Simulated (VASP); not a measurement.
BeBi2:

```
Be Bi
1.0
     4.71800    0.00000    0.00000
    -2.35900    4.08591    0.00000
     0.00000    0.00000    3.31848
Be Bi
1 2
Direct
  0.00000 0.00000 0.00000
  0.33333 0.66667 0.50000
  0.66667 0.33333 0.50000
```

* Program: VASP 6.6.1
* Task: relaxation of cell and atoms
* Functional: PBE
* Potentials or basis: VASP PAW PBE potentials, release 64 (Be, Bi_d)
* Cutoff: 600 eV
* k mesh: 6 × 6 × 6
* Occupations: gaussian, width 0.1 eV
* Spin: no spin polarisation

At the start: pressure 26.1 GPa; volume 21.32 Å³/atom.

Task: Where does the relaxation end?

Result: Over 14 steps the energy falls by 613.4 meV/atom and the volume is 27.60 Å³/atom (+29.4 %); space group P6/mmm (No. 191, to 0.1 Å) before and after.

Step by step:
| step | energy change (eV) | largest force (eV/Å) | pressure (GPa) | volume (Å³) |
| --- | --- | --- | --- | --- |
| 1 | 0.0000 | 0.0000 | 26.07 | 63.97 |
| 2 | -1.3979 | 0.0000 | -5.99 | 100.81 |
| 3 | -1.6892 | 0.0000 | -0.92 | 85.15 |
| 4 | -1.6898 | 0.0000 | -1.52 | 86.26 |
| 5 | -1.6901 | 0.0000 | -1.31 | 85.77 |
| 6 | -1.7792 | 0.0000 | -0.52 | 83.60 |
| 7 | -1.4493 | 0.0000 | 6.70 | 76.60 |
| 8 | -1.8184 | 0.0000 | 0.04 | 82.47 |
| 9 | -1.7917 | 0.0000 | 2.44 | 79.53 |
| 10 | -1.8352 | 0.0000 | 0.66 | 81.48 |
| 11 | -1.8359 | 0.0000 | 0.84 | 81.23 |
| 12 | -1.8391 | 0.0000 | -0.01 | 82.80 |
| 13 | -1.8398 | 0.0000 | 0.22 | 82.34 |
| 14 | -1.8402 | 0.0000 | -0.07 | 82.80 |

Final structure:
```yaml
crystal:
  lattice:
    - [5.51745, 0.00000, 0.00000]
    - [-2.75873, 4.77825, 0.00000]
    - [0.00000, 0.00000, 3.14062]
  atoms:
    - { symbol: Be, position: [0.00000, 0.00000, 0.00000] }
    - { symbol: Bi, position: [0.33333, 0.66667, 0.50000] }
    - { symbol: Bi, position: [0.66667, 0.33333, 0.50000] }
```

Caveat: the volume moved by over 15 % at a fixed basis, so the end points are rough.

Timing: the PBE cell relaxation behind this (3 atoms in its input) took 5.8 min on one MPI rank of Intel Xeon 8481C. The command was `mpirun -np 1 vasp_std > vasp.out`. The host was shared with other jobs.
